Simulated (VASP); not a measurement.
# W in VASP: single point with PBE

Aim: the single point of W with PBE.

All numbers are computed with VASP 6.6.1; they aren't measurements. Logs are shortened: lines on timing, memory, paths and dates and some standing lists are left out, and cuts for length are marked.

## 1. The cell of the first run

The cell holds a slab with vacuum, 12 atoms: a = 5.514 Å, b = 5.514 Å, c = 20.502 Å, α = 90.00°, β = 90.00°, γ = 109.47°.

## 2. Single point, PBE

The input, INCAR:

```
SYSTEM = W
PREC = Accurate
ENCUT = 520
EDIFF = 1E-6
ISMEAR = 0
SIGMA = 0.1
LREAL = .False.
LASPH = .True.
NELM = 80
ALGO = Normal
ISIF = 2
LWAVE = .False.
LCHARG = .True.
LDIPOL = .True.
IDIPOL = 3
DIPOL = 0.5 0.5 0.497
GGA = PE
LELF = .True.
LVHAR = .True.
LVACPOTAV = .True.
NBANDS = 96
```

The input, KPOINTS:

```
Automatic mesh
0
Gamma
  4 4 1
  0 0 0
```

The input, POSCAR:

```
W
1.0
    5.5140853218      0.0000000000      0.0000000000
   -1.8380284406      5.1987294974      0.0000000000
    0.0000000000      0.0000000000     20.5022318122
W
12
Direct
    0.2500000000      0.2500000000      0.3902014216
    0.2500000000      0.7500000000      0.3902014216
    0.7500000000      0.2500000000      0.3902014216
    0.7500000000      0.7500000000      0.3902014216
    0.5000000000      0.5000000000      0.4965174670
    0.5000000000      0.0000000000      0.4965174670
    0.0000000000      0.5000000000      0.4965174670
    0.0000000000      0.0000000000      0.4965174670
    0.7500000000      0.7500000000      0.6028631454
    0.7500000000      0.2500000000      0.6028631454
    0.2500000000      0.7500000000      0.6028631454
    0.2500000000      0.2500000000      0.6028631454
```

Potentials or basis: VASP PAW PBE potentials, release 64 (W_sv).

On the command line:

```bash
> cat potpaw_PBE.64/W_sv/POTCAR > POTCAR
> mpirun -np 1 vasp_std > vasp.out
```

OUTCAR:

```text
SYSTEM = W
   PREC = Accurate
   ENCUT = 520
   EDIFF = 1E-6
   ISMEAR = 0
   LREAL = .False.
   LASPH = .True.
   NELM = 80
   ISIF = 2
   GGA = PE

 ion  position               nearest neighbor table
   1  0.250  0.250  0.390-   5 2.70   8 2.70   2 2.76   2 2.76   3 2.76   3 2.76   7 3.13   6 3.13
                             4 3.18   4 3.18
   2  0.250  0.750  0.390-   6 2.70   7 2.70   1 2.76   1 2.76   4 2.76   4 2.76   5 3.13   8 3.13
                             3 3.18   3 3.18
   3  0.750  0.250  0.390-   6 2.70   7 2.70   4 2.76   4 2.76   1 2.76   1 2.76   5 3.13   8 3.13
                             2 3.18   2 3.18
   4  0.750  0.750  0.390-   5 2.70   8 2.70   3 2.76   3 2.76   2 2.76   2 2.76   7 3.13   6 3.13
                             1 3.18   1 3.18
   5  0.500  0.500  0.497-   1 2.70   4 2.70   9 2.70  12 2.70   6 2.76   6 2.76   7 2.76   7 2.76
                             3 3.13   2 3.13  11 3.13  10 3.13   8 3.18   8 3.18
   6  0.500  0.000  0.497-   2 2.70   3 2.70  10 2.70  11 2.70   5 2.76   5 2.76   8 2.76   8 2.76
                             1 3.13   4 3.13   9 3.13  12 3.13   7 3.18   7 3.18
   7  0.000  0.500  0.497-   2 2.70   3 2.70  10 2.70  11 2.70   8 2.76   8 2.76   5 2.76   5 2.76
                             1 3.13   4 3.13   9 3.13  12 3.13   6 3.18   6 3.18
   8  0.000  0.000  0.497-   1 2.70   4 2.70   9 2.70  12 2.70   7 2.76   7 2.76   6 2.76   6 2.76
                             3 3.13   2 3.13  11 3.13  10 3.13   5 3.18   5 3.18
   9  0.750  0.750  0.603-   5 2.70   8 2.70  10 2.76  10 2.76  11 2.76  11 2.76   7 3.13   6 3.13
                            12 3.18  12 3.18
  10  0.750  0.250  0.603-   6 2.70   7 2.70   9 2.76   9 2.76  12 2.76  12 2.76   5 3.13   8 3.13
                            11 3.18  11 3.18
  11  0.250  0.750  0.603-   6 2.70   7 2.70  12 2.76  12 2.76   9 2.76   9 2.76   5 3.13   8 3.13
                            10 3.18  10 3.18
  12  0.250  0.250  0.603-   5 2.70   8 2.70  11 2.76  11 2.76  10 2.76  10 2.76   7 3.13   6 3.13
                             9 3.18   9 3.18

  LATTYP: Found a base centered orthorhombic cell.
 ALAT       =     6.3671172897
 B/A-ratio  =     1.4142135624
 C/A-ratio  =     3.2200179264

  Lattice vectors:

 A1 = (   5.5140853218,   0.0000000000,   0.0000000000)
 A2 = (  -1.8380284406,   5.1987294974,   0.0000000000)
 A3 = (   0.0000000000,   0.0000000000,  20.5022318122)

Analysis of symmetry for initial positions (statically):
=====================================================================
 Subroutine PRICEL returns following result:

  LATTYP: Found a base centered orthorhombic cell.
 ALAT       =     3.1835586449
 B/A-ratio  =     1.4142135624
 C/A-ratio  =     6.4400358527

  Lattice vectors:

 A1 = (   2.7570426609,   0.0000000000,   0.0000000000)
 A2 = (  -0.9190142203,   2.5993647487,   0.0000000000)
 A3 = (   0.0000000000,   0.0000000000,  20.5022318122)

   4 primitive cells build up your supercell.

 Routine SETGRP: Setting up the symmetry group for a
 base centered orthorhombic supercell.

 Subroutine GETGRP returns: Found  4 space group operations
 (whereof  4 operations were pure point group operations)
 out of a pool of  8 trial point group operations.

The static configuration has the point symmetry C_2v.

Analysis of symmetry for dynamics (positions and initial velocities):
=====================================================================
 Subroutine PRICEL returns following result:

  LATTYP: Found a base centered orthorhombic cell.
 ALAT       =     3.1835586449
 B/A-ratio  =     1.4142135624
 C/A-ratio  =     6.4400358527

  Lattice vectors:

 A1 = (   2.7570426609,   0.0000000000,   0.0000000000)
 A2 = (  -0.9190142203,   2.5993647487,   0.0000000000)
 A3 = (   0.0000000000,   0.0000000000,  20.5022318122)

   4 primitive cells build up your supercell.

 Routine SETGRP: Setting up the symmetry group for a
 base centered orthorhombic supercell.

 Subroutine GETGRP returns: Found  4 space group operations
 (whereof  4 operations were pure point group operations)
 out of a pool of  8 trial point group operations.

The dynamic configuration has the point symmetry C_2v.

 Subroutine INISYM returns: Found  4 space group operations
 (whereof  4 operations are pure point group operations),
 and found     4 'primitive' translations

----------------------------------------------------------------------------------------

                                     Primitive cell

  volume of cell :     146.9305

  direct lattice vectors                    reciprocal lattice vectors
     2.757042661  0.000000000  0.000000000     0.362707482  0.128236460  0.000000000
    -0.919014220  2.599364749  0.000000000     0.000000000  0.384709380  0.000000000
     0.000000000  0.000000000 20.502231812     0.000000000  0.000000000  0.048775178

  length of vectors
     2.757042661  2.757042661 20.502231812     0.384709380  0.384709380  0.048775178

  position of ions in fractional coordinates (direct lattice)
     0.500000000  0.500000000  0.390201422
     1.000000000  1.000000000  0.496517467
     0.500000000  0.500000000  0.602863145

  ion indices of the primitive-cell ions
   primitive index   ion index
                 1           1
                 2           5
                 3          12

----------------------------------------------------------------------------------------

 KPOINTS: Automatic mesh

Automatic generation of k-mesh.
 Grid dimensions read from file:
 generate k-points for:    4    4    1

 Generating k-lattice:

  Cartesian coordinates                     Fractional coordinates (reciprocal lattice)
     0.045338435  0.016029557  0.000000000     0.250000000  0.000000000  0.000000000
     0.000000000  0.048088672  0.000000000     0.000000000  0.250000000  0.000000000
     0.000000000  0.000000000  0.048775178     0.000000000  0.000000000  1.000000000

  Length of vectors
     0.048088672  0.048088672  0.048775178

  Shift w.r.t. Gamma in fractional coordinates (k-lattice)
     0.000000000  0.000000000  0.000000000

 Subroutine IBZKPT returns following result:
 ===========================================

 Found      7 irreducible k-points:

 Following reciprocal coordinates:
            Coordinates               Weight
  0.000000  0.000000  0.000000      1.000000
  0.250000  0.000000  0.000000      4.000000
  0.500000  0.000000  0.000000      2.000000
  0.250000  0.250000  0.000000      2.000000
  0.500000  0.250000  0.000000      4.000000
 -0.250000  0.250000  0.000000      2.000000
  0.500000  0.500000  0.000000      1.000000
   k-points           NKPTS =      7   k-points in BZ     NKDIM =      7   number of bands    NBANDS=     96
   number of dos      NEDOS =    301   number of ions     NIONS =     12
   total plane-waves  NPLWV = 282240
   dimension x,y,z NGX =    42 NGY =   42 NGZ =  160
   dimension x,y,z NGXF=    84 NGYF=   84 NGZF=  320
   ions per type =              12
   NGX,Y,Z   is equivalent  to a cutoff of  12.66, 12.66, 12.97 a.u.
   NGXF,Y,Z  is equivalent  to a cutoff of  25.33, 25.33, 25.95 a.u.
 SYSTEM =  W
   PREC   = accura    normal or accurate (medium, high low for compatibility)
   ISTART =      0    job   : 0-new  1-cont  2-samecut
   ICHARG =      2    charge: 1-file 2-atom 10-const
   ISPIN  =      1    spin polarized calculation?
   LNONCOLLINEAR =      F non collinear calculations
   LSORBIT =      F    spin-orbit coupling
   LASPH  =      T    aspherical Exc in radial PAW
   ENCUT  =  520.0 eV  38.22 Ry    6.18 a.u.  10.25 10.25 38.12*2*pi/ulx,y,z
   NELM   =     80;   NELMIN=  2; NELMDL= -5     # of ELM steps
   EDIFF  = 0.1E-05   stopping-criterion for ELM
   LREAL  =      F    real-space projection
   EDIFFG = 0.1E-04   stopping-criterion for IOM
   NSW    =      0    number of steps for IOM
   IBRION =     -1    ionic relax: 0-MD 1-quasi-New 2-CG
   NFREE  =      0    steps in history (QN), initial steepest desc. (CG)
   ISIF   =      2    stress and relaxation
   ISYM   =      2    0-nonsym 1-usesym 2-fastsym
   POTIM  = 0.5000    time-step for ionic-motion
   TEBEG  =    0.0;   TEEND  =   0.0 temperature during run
   PSTRESS=    0.0 pullay stress
   NELECT =     168.0000    total number of electrons
   NUPDOWN=      -1.0000    fix difference up-down
   EMIN   =  10.00;   EMAX   =-10.00  energy-range for DOS
   EFERMI =   0.00;   METHOD = LEGACY
   ISMEAR =     0;   SIGMA  =   0.10  broadening in eV -4-tet -1-fermi 0-gaus
   EFERMI_NEDOS =   21; number of points for ismear=-14 and -15
   IALGO  =     38    algorithm
   IMIX   =      4    mixing-type and parameters
     AMIX     =   0.40;   BMIX     =  1.00
     AMIX_MAG =   1.60;   BMIX_MAG =  1.00
  volume/ion in A,a.u.               =      48.98       330.51
  Fermi-wavevector in a.u.,A,eV,Ry     =   1.078418  2.037915 15.823390  1.162986
  Thomas-Fermi vector in A             =   2.214357
   LORBIT       =      0    0 simple, 1 ext, 2 COOP (PROOUT), +10 PAW based schemes
   GGA     = PE    functional components
   LHFCALC =     F    Hartree Fock is set to
   AEXX    =    0.0000 exact exchange contribution
   IVDW    =     0    specifies the selected vdW correction
   LEPSILON=     F    determine dielectric tensor
   LRPA    =     F    only Hartree local field effects (RPA)
 non-spin polarized calculation
 Gauss-broadening in eV      SIGMA  =   0.10
  energy-cutoff  :      520.00
  volume of cell :      587.72
 maximum number of plane-waves:     15870
 NGX is ok and might be reduce to    42

 dipolmoment           0.000000      0.000000     -0.000350 electrons x Angstroem

 number of electron     168.0000026 magnetization

 dipolmoment           0.000000      0.000000      0.000125 electrons x Angstroem

 Free energy of the ion-electron system (eV)
  ---------------------------------------------------
  ext. energy  EPLUGINS =         0.00000000
  ---------------------------------------------------
  free energy    TOTEN  =      -143.52066327 eV

  energy without entropy =     -143.45588763  energy(sigma->0) =     -143.48827545

 E-fermi :   0.4864     XC(G=0):  -5.4535

 val. band max:        0.4813130935   @ k =   0.2500   0.2500   0.0000
 cond. band min:       0.5223467865   @ k =   0.0000   0.0000   0.0000
 fundamental gap:      0.0410336930
 Fermi energy:         0.4864479482

 k-point     1 :       0.0000    0.0000    0.0000
  band No.  band energies     occupation
      1     -73.6024      2.00000
      2     -73.5180      2.00000
      3     -73.5180      2.00000
      4     -73.4844      2.00000
      5     -73.4522      2.00000
      6     -73.4305      2.00000
[... 88 lines left out ...]
     95       2.7336      0.00000
     96       2.7897      0.00000

 k-point     2 :       0.2500    0.0000    0.0000
  band No.  band energies     occupation
      1     -73.5905      2.00000
      2     -73.5309      2.00000
      3     -73.5132      2.00000
      4     -73.4895      2.00000
      5     -73.4432      2.00000
      6     -73.4243      2.00000
[... 484 lines left out ...]
     95       2.1576      0.00000
     96       2.2717      0.00000

 k-point     7 :       0.5000    0.5000    0.0000
  band No.  band energies     occupation
      1     -73.5435      2.00000
      2     -73.5435      2.00000
      3     -73.5184      2.00000
      4     -73.5184      2.00000
      5     -73.3989      2.00000
      6     -73.3989      2.00000
[... 88 lines left out ...]
     95       1.6004      0.00000
     96       1.6006      0.00000

------------------------ aborting loop because EDIFF is reached ----------------------------------------

  FORCE on cell =-STRESS in cart. coord.  units (eV):
  Direction    XX          YY          ZZ          XY          YZ          ZX
  --------------------------------------------------------------------------------------
  -------------------------------------------------------------------------------------
  Total      -12.6894932    -14.7262458      0.4036296     -2.8804032      0.0000000      0.0000000
  in kB      -34.5925850    -40.1449374      1.1003270     -7.8522121      0.0000000      0.0000000
  external PRESSURE =     -24.5457318 kB  Pullay stress =       0.0000000 kB

 VOLUME and BASIS-vectors are now :
 -----------------------------------------------------------------------------
  energy-cutoff  :      520.00
  volume of cell :      587.72
      direct lattice vectors                 reciprocal lattice vectors
     5.514085322  0.000000000  0.000000000     0.181353741  0.064118230  0.000000000
    -1.838028441  5.198729497  0.000000000     0.000000000  0.192354690  0.000000000
     0.000000000  0.000000000 20.502231812     0.000000000  0.000000000  0.048775178

 POSITION                                       TOTAL-FORCE (eV/Angst)
 -----------------------------------------------------------------------------------
      0.91901      1.29968      8.00000        -0.000000      0.000000     -0.033833
      0.00000      3.89905      8.00000        -0.000000      0.000000     -0.033833
      3.67606      1.29968      8.00000        -0.000000      0.000000     -0.033833
      2.75704      3.89905      8.00000         0.000000      0.000000     -0.033833
      1.83803      2.59936     10.17972        -0.000000     -0.000000      0.005049
      2.75704      0.00000     10.17972         0.000000     -0.000000      0.005049
     -0.91901      2.59936     10.17972        -0.000000     -0.000000      0.005049
      0.00000      0.00000     10.17972         0.000000      0.000000      0.005049
      2.75704      3.89905     12.36004         0.000000      0.000000      0.028783
      3.67606      1.29968     12.36004        -0.000000     -0.000000      0.028783
      0.00000      3.89905     12.36004         0.000000     -0.000000      0.028783
      0.91901      1.29968     12.36004        -0.000000     -0.000000      0.028783
 -----------------------------------------------------------------------------------
    total drift:                               -0.000000     -0.000000     -0.000073

  FREE ENERGIE OF THE ION-ELECTRON SYSTEM (eV)
  ---------------------------------------------------
  free  energy   TOTEN  =      -143.5206632697 eV

  energy  without entropy=     -143.4558876309  energy(sigma->0) =     -143.48827545

 vacuum level on the upper side and lower side of the slab         5.317         5.316
```

Run time: 13 min. Hardware: 1 thread of Intel Xeon 6975P-C (Granite Rapids), shared host; peak memory 0.72 GiB.

Results:

| Item | Value |
| --- | --- |
| Free energy | -143.5207 eV |
| Largest force | 0.034 eV/Å |
| Band gap on the k mesh | zero (bands 84 and 85 overlap by 1.26 eV) |

Forces on the atoms (eV/Å):
```
W    0.000  0.000 -0.034
W    0.000  0.000 -0.034
W    0.000  0.000 -0.034
W    0.000  0.000 -0.034
W    0.000  0.000  0.005
W    0.000  0.000  0.005
W    0.000  0.000  0.005
W    0.000  0.000  0.005
W    0.000  0.000  0.029
W    0.000  0.000  0.029
W    0.000  0.000  0.029
W    0.000  0.000  0.029
```

Caveat: spin-orbit coupling is left out, which moves the levels of the heavy elements.

The gap in the log of VASP goes by the Fermi energy; the results here count the filled bands.